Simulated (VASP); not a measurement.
Input of a VASP 6.6.1 run:

File INCAR:

```
SYSTEM = SnC3
ALGO = Normal
EDIFF = 1E-6
ENCUT = 600
GGA = PS
GGA_COMPAT = .False.
ISIF = 2
ISMEAR = 0
LASPH = .True.
LCHARG = .False.
LREAL = .False.
LWAVE = .False.
NBANDS = 21
NELM = 120
PREC = Accurate
SIGMA = 0.01
```

Contents of KPOINTS:

```
k-points
0
Gamma
  6 6 4
  0 0 0
```

The input POSCAR:

```
SnC3
1.0
    2.9788882413      0.0000000000      0.0000000000
    0.0000000000      2.9788882413      0.0000000000
    0.0000000000      0.0000000000      4.6435166726
C Sn
3 1
Direct
    0.5000000000      0.0000000000      0.8203632751
    0.5000000000      0.5000000000      0.0000000000
    0.0000000000      0.5000000000      0.1796367249
    0.0000000000      0.0000000000      0.5000000000
```

Potentials or basis: VASP PAW PBE potentials, release 64 (C, Sn_d).

The run is started by

```console
$ cat potpaw_PBE.64/C/POTCAR potpaw_PBE.64/Sn_d/POTCAR > POTCAR
$ mpirun -np 1 vasp_std > vasp.out
```

(1) Estimate the band gap on the k mesh.

(2) What does it give for the pressure?

## Answers

(1) 0.32 eV (least direct gap 0.56 eV).

(2) -3.1 GPa.

Caveat: the cell stands under tension; the PAW data sets were made with another functional, which shifts forces and pressure a little; spin-orbit coupling is left out, which moves the levels of the heavy elements.

The PBEsol single point behind this (4 atoms in its input) needed 46 s on one MPI rank of Intel Xeon 8481C. The host was shared with other jobs.
